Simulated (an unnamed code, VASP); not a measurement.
Pb in VASP and in the unnamed code

File INCAR:

```
SYSTEM = Pb
PREC     = Accurate       ! precision mode
ENCUT    = 600            ! plane-wave cutoff, eV
EDIFF    = 1E-6           ! SCF threshold, eV
ISMEAR   = 0              ! smearing method
SIGMA    = 0.1            ! smearing width, eV
LREAL    = .FALSE.        ! projectors in reciprocal space
LASPH    = .TRUE.         ! aspherical terms in the spheres
NELM     = 80             ! most SCF steps
ALGO     = Fast           ! electronic algorithm
ISIF     = 3              ! what is computed and relaxed
LWAVE    = .FALSE.        ! write WAVECAR
LCHARG   = .FALSE.        ! write CHGCAR
GGA      = PS             ! functional
IBRION   = 2              ! ionic algorithm
NSW      = 80             ! ionic steps
EDIFFG   = -0.01          ! ionic threshold
```

File KPOINTS:

```
regular mesh
0
G
  14 14 14
  0 0 0
```

POSCAR

```
Pb
1.0
    0.0000000000      2.4670795427      2.4670795427
    2.4670795427      0.0000000000      2.4670795427
    2.4670795427      2.4670795427      0.0000000000
Pb
1
Direct
    0.0000000000      0.0000000000      0.0000000000
```

Input for the unnamed code:

```yaml
crystal:
  lattice:
    - [0.0, 2.4670795427, 2.4670795427]
    - [2.4670795427, 0.0, 2.4670795427]
    - [2.4670795427, 2.4670795427, 0.0]
  atoms:
    - { symbol: Pb, position: [0.0, 0.0, 0.0] }
basis:
  ecutwfc: 420
kpoints:
  mp_grid: { grid: [14, 14, 14] }
hamiltonian:
  xc: pbesol
scf:
  occupations: { method: gaussian, width: 0.1 }
output:
  forces: true
  stress: true
  eigenvalues: true
relax:
  adjacent_minimum: "off"
  f_tol: 0.01
  max_steps: 60
  cell: { stress_tol: 0.1 }
```

Alike in both runs: task relaxation of cell and atoms; functional PBEsol; k mesh 14 × 14 × 14; occupations gaussian, width 0.1 eV; no spin polarisation.

|  | VASP | unnamed code |
| --- | --- | --- |
| version | VASP 6.6.1 | unnamed code |
| potentials or method | VASP PAW PBE potentials, release 64 (Pb_d) | scalar-relativistic, plane waves, PAW |
| plane-wave cutoff (eV) | 600 | 420 |
| valence electrons in the cell | 14 | 14 |

```tsv
	VASP	unnamed code	unnamed code less VASP
gap on the k mesh at the Fermi level, each at its own relaxed structure (eV)	none	none	-
relaxed volume (Å³/atom)	30.05	30.03	-0.017
relaxed length of the cell vector where the two differ most in proportion (Å)	3.490	3.489	-0.0007
```

VASP's potentials were made for PBE, not for PBEsol. A gap of «none» marks a metal or a gap that the smearing closes.

Neither program's run includes spin-orbit coupling.

How long it took:

|  | VASP | unnamed code |
| --- | --- | --- |
| wall time | not given | 4.6 s |
| run on | 1 core | 1 thread |
| processor | Intel Xeon 6975P-C (Granite Rapids) | virtual AMD Turin (Zen 5) |
| launch command | `mpirun -np 1 vasp_std > vasp.out` | `dft run input.yaml --threads 1 --pin off --max-ram 2560MiB --backend cpu --events-out ev --progress --plain --runs-dir out` |

Each run was timed once on a shared host, so it is rough. The unnamed code's time covers its whole relaxation, of 2 steps. The unnamed code was a development build. These times show the scale of the cost.
